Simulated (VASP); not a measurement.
# SrO (rocksalt type) in VASP: a series of runs

The runs below take SrO (rocksalt type) through electric field gradients, with PBE.

Everything below comes from runs of VASP 6.6.1. Logs are shortened: lines on timing, memory, paths and dates and some standing lists are left out, and cuts for length are marked.

## (1) The cell of the first run

Symmetry: I4mm, No. 107, tetragonal system. The conventional cell has a = 3.673 Å, b = 3.673 Å, c = 5.195 Å, α = 90.00°, β = 90.00°, γ = 90.00°. Within 3.3 Å of Sr (site symmetry 4mm) lie 6 O at 2.52 to 2.68 Å. O (site symmetry 4mm) has 6 Sr at 2.52 to 2.68 Å within 3.3 Å.

## (2) Electric field gradients, PBE (atom 2 (O) moved by [0.0, 0.0, 0.08] A)

INCAR reads:

```
SYSTEM = SrO
PREC = Accurate ; ENCUT = 520
EDIFF = 1E-8 ; ISMEAR = -1
SIGMA = 0.03 ; LREAL = .FALSE.
LASPH = .TRUE. ; NELM = 60
ALGO = Normal ; ISIF = 2
LWAVE = .FALSE. ; LCHARG = .FALSE.
GGA = PE ; LEFG = .TRUE.
NBANDS = 15
```

KPOINTS reads:

```
regular mesh
0
G
  13 13 13
  0 0 0
```

POSCAR reads:

```
SrO
1.0
    0.0000000000      2.5974064114      2.5974064114
    2.5974064114      0.0000000000      2.5974064114
    2.5974064114      2.5974064114      0.0000000000
Sr O
1 1
Direct
    0.0000000000      0.0000000000      0.0000000000
    0.5153999774      0.5153999774      0.4846000226
```

Potentials or basis: VASP PAW PBE potentials, release 64 (Sr_sv, O).

Command:

```console
> cat potpaw_PBE.64/Sr_sv/POTCAR potpaw_PBE.64/O/POTCAR > POTCAR
> mpirun -np 1 vasp_std > vasp.out
```

OUTCAR:

```text
SYSTEM = SrO
   PREC = Accurate
   ENCUT = 520
   EDIFF = 1E-8
   ISMEAR = -1
   LREAL = .FALSE.
   LASPH = .TRUE.
   NELM = 60
   ISIF = 2
   GGA = PE

 ion  position               nearest neighbor table
   1  0.000  0.000  0.000-   2 2.52   2 2.60   2 2.60   2 2.60   2 2.60   2 2.68
   2  0.515  0.515  0.485-   1 2.52   1 2.60   1 2.60   1 2.60   1 2.60   1 2.68

  LATTYP: Found a face centered cubic cell.
 ALAT       =     5.1948128228

  Lattice vectors:

 A1 = (   0.0000000000,   2.5974064114,   2.5974064114)
 A2 = (   2.5974064114,   0.0000000000,   2.5974064114)
 A3 = (   2.5974064114,   2.5974064114,   0.0000000000)

Analysis of symmetry for initial positions (statically):
=====================================================================
 Subroutine PRICEL returns:
 Original cell was already a primitive cell.

 Routine SETGRP: Setting up the symmetry group for a
 face centered cubic supercell.

 Subroutine GETGRP returns: Found  8 space group operations
 (whereof  8 operations were pure point group operations)
 out of a pool of 48 trial point group operations.

The static configuration has the point symmetry C_4v.

Analysis of symmetry for dynamics (positions and initial velocities):
=====================================================================
 Subroutine PRICEL returns:
 Original cell was already a primitive cell.

 Routine SETGRP: Setting up the symmetry group for a
 face centered cubic supercell.

 Subroutine GETGRP returns: Found  8 space group operations
 (whereof  8 operations were pure point group operations)
 out of a pool of 48 trial point group operations.

The dynamic configuration has the point symmetry C_4v.

 Subroutine INISYM returns: Found  8 space group operations
 (whereof  8 operations are pure point group operations),
 and found     1 'primitive' translations

----------------------------------------------------------------------------------------

                                     Primitive cell

  volume of cell :      35.0469

  direct lattice vectors                    reciprocal lattice vectors
     0.000000000  2.597406411  2.597406411    -0.192499717  0.192499717  0.192499717
     2.597406411  0.000000000  2.597406411     0.192499717 -0.192499717  0.192499717
     2.597406411  2.597406411  0.000000000     0.192499717  0.192499717 -0.192499717

  length of vectors
     3.673287374  3.673287374  3.673287374     0.333419291  0.333419291  0.333419291

  position of ions in fractional coordinates (direct lattice)
     0.000000000  0.000000000  0.000000000
     0.515399977  0.515399977  0.484600023

  ion indices of the primitive-cell ions
   primitive index   ion index
                 1           1
                 2           2

----------------------------------------------------------------------------------------

 KPOINTS: regular mesh

Automatic generation of k-mesh.
 Grid dimensions read from file:
 generate k-points for:   13   13   13

 Generating k-lattice:

  Cartesian coordinates                     Fractional coordinates (reciprocal lattice)
    -0.014807671  0.014807671  0.014807671     0.076923077  0.000000000  0.000000000
     0.014807671 -0.014807671  0.014807671     0.000000000  0.076923077  0.000000000
     0.014807671  0.014807671 -0.014807671     0.000000000  0.000000000  0.076923077

  Length of vectors
     0.025647638  0.025647638  0.025647638

  Shift w.r.t. Gamma in fractional coordinates (k-lattice)
     0.000000000  0.000000000  0.000000000

 Subroutine IBZKPT returns following result:
 ===========================================

 Found    196 irreducible k-points:

 Following reciprocal coordinates:
            Coordinates               Weight
  0.000000  0.000000  0.000000      1.000000
  0.076923  0.000000  0.000000      8.000000
  0.153846  0.000000  0.000000      8.000000
  0.230769  0.000000  0.000000      8.000000
  0.307692  0.000000  0.000000      8.000000
  0.384615  0.000000  0.000000      8.000000
[... 16 lines left out ...]
  0.000000 -0.384615  0.076923     16.000000
 -0.307692  0.076923  0.000000      8.000000
 [... further k-points ...]
   k-points           NKPTS =    196   k-points in BZ     NKDIM =    196   number of bands    NBANDS=     15
   number of dos      NEDOS =    301   number of ions     NIONS =      2
   total plane-waves  NPLWV =  21952
   dimension x,y,z NGX =    28 NGY =   28 NGZ =   28
   dimension x,y,z NGXF=    56 NGYF=   56 NGZF=   56
   ions per type =               1   1
   NGX,Y,Z   is equivalent  to a cutoff of  12.67, 12.67, 12.67 a.u.
   NGXF,Y,Z  is equivalent  to a cutoff of  25.34, 25.34, 25.34 a.u.
 SYSTEM =  SrO
   PREC   = accura    normal or accurate (medium, high low for compatibility)
   ISTART =      0    job   : 0-new  1-cont  2-samecut
   ICHARG =      2    charge: 1-file 2-atom 10-const
   ISPIN  =      1    spin polarized calculation?
   LNONCOLLINEAR =      F non collinear calculations
   LSORBIT =      F    spin-orbit coupling
   LASPH  =      T    aspherical Exc in radial PAW
   ENCUT  =  520.0 eV  38.22 Ry    6.18 a.u.   6.83  6.83  6.83*2*pi/ulx,y,z
   NELM   =     60;   NELMIN=  2; NELMDL= -5     # of ELM steps
   EDIFF  = 0.1E-07   stopping-criterion for ELM
   LREAL  =      F    real-space projection
   EDIFFG = 0.1E-06   stopping-criterion for IOM
   NSW    =      0    number of steps for IOM
   IBRION =     -1    ionic relax: 0-MD 1-quasi-New 2-CG
   NFREE  =      0    steps in history (QN), initial steepest desc. (CG)
   ISIF   =      2    stress and relaxation
   ISYM   =      2    0-nonsym 1-usesym 2-fastsym
   POTIM  = 0.5000    time-step for ionic-motion
   TEBEG  =    0.0;   TEEND  =   0.0 temperature during run
   PSTRESS=    0.0 pullay stress
   NELECT =      16.0000    total number of electrons
   NUPDOWN=      -1.0000    fix difference up-down
   EMIN   =  10.00;   EMAX   =-10.00  energy-range for DOS
   EFERMI =   0.00;   METHOD = LEGACY
   ISMEAR =    -1;   SIGMA  =   0.03  broadening in eV -4-tet -1-fermi 0-gaus
   EFERMI_NEDOS =   21; number of points for ismear=-14 and -15
   IALGO  =     38    algorithm
   IMIX   =      4    mixing-type and parameters
     AMIX     =   0.40;   BMIX     =  1.00
     AMIX_MAG =   1.60;   BMIX_MAG =  1.00
  volume/ion in A,a.u.               =      17.52       118.25
  Fermi-wavevector in a.u.,A,eV,Ry     =   1.260564  2.382121 21.619953  1.589022
  Thomas-Fermi vector in A             =   2.394067
   LORBIT       =      0    0 simple, 1 ext, 2 COOP (PROOUT), +10 PAW based schemes
   GGA     = PE    functional components
   LHFCALC =     F    Hartree Fock is set to
   AEXX    =    0.0000 exact exchange contribution
   IVDW    =     0    specifies the selected vdW correction
   LEPSILON=     F    determine dielectric tensor
   LRPA    =     F    only Hartree local field effects (RPA)
 non-spin polarized calculation
  energy-cutoff  :      520.00
  volume of cell :       35.05
 maximum number of plane-waves:       956
   NGX = 13   NGY = 13   NGZ = 13

 number of electron      16.0000000 magnetization

 Free energy of the ion-electron system (eV)
  ---------------------------------------------------
  ext. energy  EPLUGINS =         0.00000000
  ---------------------------------------------------
  free energy    TOTEN  =       -12.04837162 eV

  energy without entropy =      -12.04837162  energy(sigma->0) =      -12.04837162

 E-fermi :   2.0731     XC(G=0):  -9.8808

 val. band max:        1.5062433019   @ k =   0.0000   0.0000   0.0000
 cond. band min:       4.8294980109   @ k =   0.4615   0.4615   0.0000
 fundamental gap:      3.3232547090
 Fermi energy:         2.0731312235

 k-point     1 :       0.0000    0.0000    0.0000
  band No.  band energies     occupation
      1     -30.9727      2.00000
      2     -13.5530      2.00000
      3     -12.6412      2.00000
      4     -12.6412      2.00000
      5     -12.6231      2.00000
      6       1.5030      2.00000
      7       1.5030      2.00000
      8       1.5062      2.00000
      9       5.2844      0.00000
     10       7.6662      0.00000
     11       7.6892      0.00000
     12       7.6892      0.00000
     13       9.7643      0.00000
     14       9.8020      0.00000
[... 401 lines left out ...]
      2     -14.7370      2.00000
      3     -12.7686      2.00000
      4     -12.6859      2.00000
      5     -11.6609      2.00000
      6      -0.1745      2.00000
      7       0.5977      2.00000
      8       0.8313      2.00000
      9       7.5129      0.00000
     10       8.4148      0.00000
     11       9.2738      0.00000
     12       9.8195      0.00000
     13      11.9293      0.00000
     14      12.0895      0.00000
     15      16.9117      0.00000

 [... further k-points ...]

------------------------ aborting loop because EDIFF is reached ----------------------------------------

  FORCE on cell =-STRESS in cart. coord.  units (eV):
  Direction    XX          YY          ZZ          XY          YZ          ZX
  --------------------------------------------------------------------------------------
  -------------------------------------------------------------------------------------
  Total        0.0998393      0.0998393      0.2404033      0.0000000      0.0000000      0.0000000
  in kB        4.5641783      4.5641783     10.9900897      0.0000000      0.0000000      0.0000000
  external PRESSURE =       6.7061487 kB  Pullay stress =       0.0000000 kB

 VOLUME and BASIS-vectors are now :
 -----------------------------------------------------------------------------
  energy-cutoff  :      520.00
  volume of cell :       35.05
      direct lattice vectors                 reciprocal lattice vectors
     0.000000000  2.597406411  2.597406411    -0.192499717  0.192499717  0.192499717
     2.597406411  0.000000000  2.597406411     0.192499717 -0.192499717  0.192499717
     2.597406411  2.597406411  0.000000000     0.192499717  0.192499717 -0.192499717

 POSITION                                       TOTAL-FORCE (eV/Angst)
 -----------------------------------------------------------------------------------
      0.00000      0.00000      0.00000         0.000000      0.000000      0.161387
      2.59741      2.59741      2.67741         0.000000      0.000000     -0.161387
 -----------------------------------------------------------------------------------
    total drift:                               -0.000000     -0.000000      0.000015

  FREE ENERGIE OF THE ION-ELECTRON SYSTEM (eV)
  ---------------------------------------------------
  free  energy   TOTEN  =       -12.0483716205 eV

  energy  without entropy=      -12.0483716205  energy(sigma->0) =      -12.04837162

 Electric field gradients (V/A^2)
---------------------------------------------------------------------
 ion       V_xx      V_yy      V_zz      V_xy      V_xz      V_yz
---------------------------------------------------------------------
   1       1.070     1.070    -2.141     0.000     0.000     0.000
   2       0.545     0.545    -1.089     0.001     0.001     0.001
---------------------------------------------------------------------

 Electric field gradients after diagonalization (V/A^2)
 (convention: |V_zz| > |V_xx| > |V_yy|)
----------------------------------------------------------------------
 ion       V_xx      V_yy      V_zz     asymmetry (V_yy - V_xx)/ V_zz
----------------------------------------------------------------------
   1       1.070     1.070    -2.141       0.000
   2       0.545     0.544    -1.089       0.001
----------------------------------------------------------------------

           NMR quadrupolar parameters

 Cq : quadrupolar parameter    Cq=e*Q*V_zz/h
 eta: asymmetry parameters     (V_yy - V_xx)/ V_zz
 Q  : nuclear electric quadrupole moment in mb (millibarn)
----------------------------------------------------------------------
 ion       Cq(MHz)       eta       Q (mb)
----------------------------------------------------------------------
   1      -0.005       0.000       1.000
   2      -0.003       0.001       1.000
----------------------------------------------------------------------
```

It took 59 s on 1 thread of Intel Xeon 6975P-C (Granite Rapids), shared host; peak memory 0.23 GiB.

Results:

- Free energy: -12.0484 eV
- Pressure: 0.7 GPa
- Largest force: 0.161 eV/Å
- Band gap on the k mesh: 3.32 eV (least direct gap 3.42 eV)
- Largest electric field gradient by atom: Sr -2.1; O -1.1 V/Å²

Forces in eV/Å, atoms in the order of the input:
```
Sr   0.000  0.000  0.161
O    0.000  0.000 -0.161
```

Electric field gradients, principal values (V/Å²):
```csv
atom,least,middle,greatest (by size)
1 Sr,1.070,1.070,-2.141
2 O,0.544,0.545,-1.089
```

Caveat: the cell differs from its parent crystal (atom 2 (O) moved by [0.0, 0.0, 0.08] A); without QUAD_EFG the Cq values of the log hold for a quadrupole moment of 1 mb, not for the nuclei; an odd mesh through Γ misses points on the zone boundary, where band edges can lie.

## (3) Electric field gradients, PBE (xy shear strain of +2 %)

INCAR reads:

```
SYSTEM = SrO
ALGO = Normal
EDIFF = 1E-8
ENCUT = 520
GGA = PE
ISIF = 2
ISMEAR = -1
LASPH = .True.
LCHARG = .False.
LEFG = .True.
LREAL = .False.
LWAVE = .False.
NBANDS = 15
NELM = 60
PREC = Accurate
SIGMA = 0.03
```

KPOINTS reads:

```
k-points
0
Gamma
  13 13 13
  0 0 0
```

POSCAR reads:

```
SrO
1.0
    0.0259740641      2.5974064114      2.5974064114
    2.5974064114      0.0259740641      2.5974064114
    2.6233804756      2.6233804756      0.0000000000
Sr O
1 1
Direct
    0.0000000000      0.0000000000      0.0000000000
    0.5000000000      0.5000000000      0.5000000000
```

Potentials or basis: VASP PAW PBE potentials, release 64 (Sr_sv, O).

Command:

```console
> cat potpaw_PBE.64/Sr_sv/POTCAR potpaw_PBE.64/O/POTCAR > POTCAR
> mpirun -np 1 vasp_std > vasp.out
```

OUTCAR:

```text
SYSTEM = SrO
   EDIFF = 1E-8
   ENCUT = 520
   GGA = PE
   ISIF = 2
   ISMEAR = -1
   LASPH = .True.
   LREAL = .False.
   NELM = 60
   PREC = Accurate

 ion  position               nearest neighbor table
   1  0.000  0.000  0.000-   2 2.60   2 2.60   2 2.60   2 2.60   2 2.60   2 2.60
   2  0.500  0.500  0.500-   1 2.60   1 2.60   1 2.60   1 2.60   1 2.60   1 2.60

  LATTYP: Found a body centered orthorhombic cell.
 ALAT       =     3.6365545003
 B/A-ratio  =     1.0202020202
 C/A-ratio  =     1.4284985478

  Lattice vectors:

 A1 = (   2.5974064115,   0.0259740642,  -2.5974064114)
 A2 = (  -2.5974064114,  -0.0259740641,  -2.5974064114)
 A3 = (   0.0259740641,   2.5974064114,   2.5974064114)

Analysis of symmetry for initial positions (statically):
=====================================================================
 Subroutine PRICEL returns:
 Original cell was already a primitive cell.

 Routine SETGRP: Setting up the symmetry group for a
[... 623 lines left out ...]
     0.025974064  2.597406411  2.597406411    -0.194444159  0.194444159  0.192499717
     2.597406411  0.025974064  2.597406411     0.194444159 -0.194444159  0.192499717
     2.623380476  2.623380476  0.000000000     0.190593780  0.190593780 -0.192499717

 POSITION                                       TOTAL-FORCE (eV/Angst)
 -----------------------------------------------------------------------------------
      0.00000      0.00000      0.00000         0.000000      0.000000     -0.000000
      2.62338      2.62338      2.59741        -0.000000     -0.000000      0.000000
 -----------------------------------------------------------------------------------
    total drift:                                0.000000      0.000000      0.000000

  FREE ENERGIE OF THE ION-ELECTRON SYSTEM (eV)
  ---------------------------------------------------
  free  energy   TOTEN  =       -12.0522716393 eV

  energy  without entropy=      -12.0522716392  energy(sigma->0) =      -12.05227164

 Electric field gradients (V/A^2)
---------------------------------------------------------------------
 ion       V_xx      V_yy      V_zz      V_xy      V_xz      V_yz
---------------------------------------------------------------------
   1       0.087     0.087    -0.173    -7.252     0.000     0.000
   2      -0.016    -0.016     0.031     1.104     0.001     0.001
---------------------------------------------------------------------

 Electric field gradients after diagonalization (V/A^2)
 (convention: |V_zz| > |V_xx| > |V_yy|)
----------------------------------------------------------------------
 ion       V_xx      V_yy      V_zz     asymmetry (V_yy - V_xx)/ V_zz
----------------------------------------------------------------------
   1      -7.165    -0.173     7.338       0.953
   2       1.088     0.031    -1.119       0.944
----------------------------------------------------------------------

           NMR quadrupolar parameters

 Cq : quadrupolar parameter    Cq=e*Q*V_zz/h
 eta: asymmetry parameters     (V_yy - V_xx)/ V_zz
 Q  : nuclear electric quadrupole moment in mb (millibarn)
----------------------------------------------------------------------
 ion       Cq(MHz)       eta       Q (mb)
----------------------------------------------------------------------
   1       0.018       0.953       1.000
   2      -0.003       0.944       1.000
----------------------------------------------------------------------
```

stdout:

```text
POSCAR found type information on POSCAR SrO
 POSCAR found :  2 types and       2 ions
 scaLAPACK will be used
 LDA part: xc-table for (Slater+PW92), standard interpolation
 POSCAR, INCAR and KPOINTS ok, starting setup
 FFT: planning ... GRIDC
 FFT: planning ... GRID_SOFT
 FFT: planning ... GRID
 WAVECAR not read
 entering main loop
ion   1

ion   2
```

Run time: 1.8 min. Hardware: 1 thread of Intel Xeon 6975P-C (Granite Rapids), shared host; peak memory 0.3 GiB.

Results:

- Free energy: -12.0523 eV
- Pressure: 0.5 GPa
- Band gap on the k mesh: 3.28 eV (least direct gap 3.39 eV)
- Largest electric field gradient by atom: Sr +7.3; O -1.1 V/Å²

Electric field gradients, principal values (V/Å²):
| atom | least | middle | greatest (by size) |
| --- | --- | --- | --- |
| 1 Sr | -0.173 | -7.165 | 7.338 |
| 2 O | 0.031 | 1.088 | -1.119 |

Caveat: the cell differs from its parent crystal (xy shear strain of +2 %); without QUAD_EFG the Cq values of the log hold for a quadrupole moment of 1 mb, not for the nuclei; an odd mesh through Γ misses points on the zone boundary, where band edges can lie.
